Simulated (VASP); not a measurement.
# CrAgO2 (R-3m) in VASP: single point with LDA

Aim: the single point of CrAgO2 with LDA.

All numbers are computed with VASP 6.6.1; they aren't measurements. Logs are shortened: lines on timing, memory, paths and dates and some standing lists are left out, and cuts for length are marked.

## Step 1: The cell of the first run

Symmetry: R-3m, No. 166, trigonal system. Conventional cell: a = 3.063 Å, b = 3.063 Å, c = 17.585 Å, α = 90.00°, β = 90.00°, γ = 120.00°. Cr (site symmetry -3m) has 6 O at 2.01 Å within 2.7 Å. Within 2.6 Å of Ag (site symmetry -3m) lie 2 O at 1.97 Å. O (site symmetry 3m) has 1 Ag at 1.97 Å and 3 Cr at 2.01 Å and 3 O at 2.61 Å within 2.7 Å.

## Step 2: Single point, LDA, collinear spin, ferromagnetic start (stretched by -5 % along [0.0, 0.0, 1.0] at fixed volume)

File INCAR:

```
SYSTEM = CrAgO2
PREC = Accurate
ENCUT = 520
EDIFF = 1E-6
ISMEAR = -1
SIGMA = 0.025
LREAL = .False.
LASPH = .True.
NELM = 150
ALGO = Normal
ISIF = 2
LWAVE = .False.
LCHARG = .False.
ISPIN = 2
MAGMOM = 2.4 0 0 0
LORBIT = 11
LMAXMIX = 4
NBANDS = 30
```

File KPOINTS:

```
Automatic mesh
0
Gamma
  10 10 10
  0 0 0
```

File POSCAR:

```
CrAgO2
1.0
    1.5312726905      0.8840807001      5.8615000000
   -1.5312726905      0.8840807001      5.8615000000
    0.0000000000     -1.7681614001      5.8615000000
Cr Ag O
1 1 2
Direct
    0.5000000000      0.5000000000      0.5000000000
    0.0000000000      0.0000000000      0.0000000000
    0.1119000000      0.1119000000      0.1119000000
    0.8881000000      0.8881000000      0.8881000000
```

Potentials or basis: VASP PAW LDA potentials, release 64 (Cr_pv, Ag, O).

Started as:

```bash
> cat potpaw_LDA.64/Cr_pv/POTCAR potpaw_LDA.64/Ag/POTCAR potpaw_LDA.64/O/POTCAR > POTCAR
> mpirun -np 1 vasp_std > vasp.out
```

OUTCAR:

```text
SYSTEM = CrAgO2
   PREC = Accurate
   ENCUT = 520
   EDIFF = 1E-6
   ISMEAR = -1
   LREAL = .False.
   LASPH = .True.
   NELM = 150
   ISIF = 2
   ISPIN = 2
   LORBIT = 11

 ion  position               nearest neighbor table
   1  0.500  0.500  0.500-   3 2.01   3 2.01   4 2.01   4 2.01   3 2.01   4 2.01
   2  0.000  0.000  0.000-   3 1.97   4 1.97
   3  0.112  0.112  0.112-   2 1.97   1 2.01   1 2.01   1 2.01
   4  0.888  0.888  0.888-   2 1.97   1 2.01   1 2.01   1 2.01

  LATTYP: Found a trigonal (rhomboedric) cell.
 ALAT       =     6.1223832767
 COS(alpha) =     0.8748894187

  Lattice vectors:

 A1 = (   1.5312726905,   0.8840807001,   5.8615000000)
 A2 = (  -1.5312726905,   0.8840807001,   5.8615000000)
 A3 = (   0.0000000000,  -1.7681614001,   5.8615000000)

Analysis of symmetry for initial positions (statically):
=====================================================================
 Subroutine PRICEL returns:
 Original cell was already a primitive cell.

 Routine SETGRP: Setting up the symmetry group for a
 trigonal (rhombohedral) supercell.

 Subroutine GETGRP returns: Found 12 space group operations
 (whereof 12 operations were pure point group operations)
 out of a pool of 12 trial point group operations.

The static configuration has the point symmetry D_3d.

Analysis of symmetry for dynamics (positions and initial velocities):
=====================================================================
 Subroutine PRICEL returns:
 Original cell was already a primitive cell.

 Routine SETGRP: Setting up the symmetry group for a
 trigonal (rhombohedral) supercell.

 Subroutine GETGRP returns: Found 12 space group operations
 (whereof 12 operations were pure point group operations)
 out of a pool of 12 trial point group operations.

The dynamic configuration has the point symmetry D_3d.

Analysis of structural, dynamic, and magnetic symmetry:
=====================================================================
 Subroutine PRICEL returns:
 Original cell was already a primitive cell.

 Routine SETGRP: Setting up the symmetry group for a
 trigonal (rhombohedral) supercell.

 Subroutine GETGRP returns: Found 12 space group operations
 (whereof 12 operations were pure point group operations)
 out of a pool of 12 trial point group operations.

The overall configuration has the point symmetry D_3d.

 Subroutine INISYM returns: Found 12 space group operations
 (whereof 12 operations are pure point group operations),
 and found     1 'primitive' translations

[... 125 lines left out ...]
   AEXX    =    0.0000 exact exchange contribution
   IVDW    =     0    specifies the selected vdW correction
   LEPSILON=     F    determine dielectric tensor
   LRPA    =     F    only Hartree local field effects (RPA)
 spin polarized calculation
  energy-cutoff  :      520.00
  volume of cell :       47.61
 maximum number of plane-waves:      1300
 NGX is ok and might be reduce to    48

 number of electron      35.0000003 magnetization       3.0000127

 Free energy of the ion-electron system (eV)
  ---------------------------------------------------
  ext. energy  EPLUGINS =         0.00000000
  ---------------------------------------------------
  free energy    TOTEN  =       -30.71318842 eV

  energy without entropy =      -30.71318842  energy(sigma->0) =      -30.71318842

 E-fermi :   7.0355     XC(G=0): -12.1811

 val. band max:        6.6452908904   @ k =  -0.2000   0.5000   0.2000
 cond. band min:       7.3941480586   @ k =   0.4000   0.4000   0.1000
 fundamental gap:      0.7488571682
 Fermi energy:         7.0354752993

 spin component 1

 k-point     1 :       0.0000    0.0000    0.0000
  band No.  band energies     occupation
      1     -37.4036      1.00000
      2     -37.3857      1.00000
      3     -37.3857      1.00000
      4     -13.4088      1.00000
      5     -11.7313      1.00000
      6      -1.8546      1.00000
[... 757 lines left out ...]
     28      18.2354      0.00000
     29      20.8608      0.00000

 [... further k-points ...]

 spin component 2

 k-point     1 :       0.0000    0.0000    0.0000
  band No.  band energies     occupation
      1     -34.7422      1.00000
      2     -34.7422      1.00000
      3     -34.6533      1.00000
      4     -13.3048      1.00000
      5     -11.6684      1.00000
      6      -1.6031      1.00000
[... 757 lines left out ...]
     28      18.7415      0.00000
     29      21.4427      0.00000

 [... further k-points ...]

 [bands above 29 left out]

------------------------ aborting loop because EDIFF is reached ----------------------------------------

  FORCE on cell =-STRESS in cart. coord.  units (eV):
  Direction    XX          YY          ZZ          XY          YZ          ZX
  --------------------------------------------------------------------------------------
  -------------------------------------------------------------------------------------
  Total       -3.8222911     -3.8222911      2.6123972      0.0000000      0.0000000      0.0000000
  in kB     -128.6263302   -128.6263302     87.9114260      0.0000000      0.0000000      0.0000000
  external PRESSURE =     -56.4470782 kB  Pullay stress =       0.0000000 kB

 VOLUME and BASIS-vectors are now :
 -----------------------------------------------------------------------------
  energy-cutoff  :      520.00
  volume of cell :       47.61
      direct lattice vectors                 reciprocal lattice vectors
     1.531272691  0.884080700  5.861500000     0.326525774  0.188519743  0.056868265
    -1.531272691  0.884080700  5.861500000    -0.326525774  0.188519743  0.056868265
     0.000000000 -1.768161400  5.861500000     0.000000000 -0.377039487  0.056868265

 POSITION                                       TOTAL-FORCE (eV/Angst)
 -----------------------------------------------------------------------------------
      0.00000      0.00000      8.79225         0.000000     -0.000000      0.000000
      0.00000      0.00000      0.00000         0.000000     -0.000000      0.000000
      0.00000      0.00000      1.96771         0.000000      0.000000      1.482670
      0.00000      0.00000     15.61679         0.000000     -0.000000     -1.482670
 -----------------------------------------------------------------------------------
    total drift:                               -0.000000      0.000000     -0.000000

  FREE ENERGIE OF THE ION-ELECTRON SYSTEM (eV)
  ---------------------------------------------------
  free  energy   TOTEN  =       -30.7131884205 eV

  energy  without entropy=      -30.7131884168  energy(sigma->0) =      -30.71318842

 total charge

# of ion       s       p       d       tot
------------------------------------------
    1        0.285   6.323   4.077  10.685
    2        0.459   0.335   9.163   9.958
    3        1.542   3.459   0.000   5.001
    4        1.542   3.459   0.000   5.001
--------------------------------------------------
tot          3.829  13.575  13.241  30.645

 magnetization (x)

# of ion       s       p       d       tot
------------------------------------------
    1        0.033   0.022   2.766   2.821
    2        0.021   0.009   0.006   0.035
    3       -0.002  -0.006   0.000  -0.007
    4       -0.002  -0.006   0.000  -0.007
--------------------------------------------------
tot          0.050   0.020   2.772   2.842
```

OSZICAR:

```text
N       E                     dE             d eps       ncg     rms          rms(c)
DAV:   1     0.330257935626E+03    0.33026E+03   -0.18181E+04 13992   0.122E+03
DAV:   2    -0.158948575858E+02   -0.34615E+03   -0.32572E+03 14800   0.360E+02
DAV:   3    -0.359915002336E+02   -0.20097E+02   -0.19793E+02 16606   0.953E+01
DAV:   4    -0.361939563499E+02   -0.20246E+00   -0.20208E+00 14698   0.998E+00
DAV:   5    -0.361958642643E+02   -0.19079E-02   -0.19079E-02 16012   0.972E-01    0.234E+01
DAV:   6    -0.326096091935E+02    0.35863E+01   -0.23358E+01 18656   0.484E+01    0.170E+01
DAV:   7    -0.311317898275E+02    0.14778E+01   -0.11521E+01 15720   0.488E+01    0.123E+01
DAV:   8    -0.308382393261E+02    0.29355E+00   -0.97137E-01 15186   0.859E+00    0.633E+00
DAV:   9    -0.307215077149E+02    0.11673E+00   -0.29600E-01 15654   0.655E+00    0.181E+00
DAV:  10    -0.307155960013E+02    0.59117E-02   -0.36863E-02 14532   0.179E+00    0.655E-01
DAV:  11    -0.307133498614E+02    0.22461E-02   -0.82046E-03 17714   0.869E-01    0.216E-01
DAV:  12    -0.307132375259E+02    0.11234E-03   -0.80074E-04 15318   0.275E-01    0.110E-01
DAV:  13    -0.307131983531E+02    0.39173E-04   -0.26585E-04 15240   0.112E-01    0.457E-02
DAV:  14    -0.307131900705E+02    0.82827E-05   -0.15941E-05 15708   0.419E-02    0.211E-02
DAV:  15    -0.307131884153E+02    0.16552E-05   -0.73580E-06 14542   0.311E-02    0.640E-03
DAV:  16    -0.307131884205E+02   -0.52073E-08   -0.93670E-07  8270   0.765E-03
   1 F= -.30713188E+02 E0= -.30713188E+02  d E =-.365501E-08  mag=     3.0000
```

Wall time 6.1 min (1 thread of Intel Xeon 6975P-C (Granite Rapids), shared host); peak memory 0.46 GiB.

What came out:

- Free energy: -30.7132 eV
- Pressure: -5.6 GPa
- Largest force: 1.483 eV/Å
- Band gap on the k mesh: 0.75 eV (least direct gap 1.02 eV)
- Net moment: 3.00 μB per cell
- Site moments: Cr +2.82; Ag +0.04; O -0.01 μB
- Valence electrons inside the program's atomic spheres: Cr 10.69; Ag 9.96; O 5.00

Forces in eV/Å, atoms in the order of the input:
```
Cr   0.000  0.000  0.000
Ag   0.000  0.000  0.000
O    0.000  0.000  1.483
O    0.000  0.000 -1.483
```

Stress tensor (GPa, compression positive):
```
-12.86   0.00   0.00
  0.00 -12.86   0.00
  0.00   0.00   8.79
```

Caveat: the stress differs along the axes, from -13 to 9 GPa; an empty level that is flat over the whole mesh can mark a ghost state of the potentials, or a narrow d or f band; a cell with one magnetic atom can't hold antiferromagnetic order, which such compounds often take; forces of over 1 eV/Å act on the atoms, so gaps and moduli don't describe the material at rest.
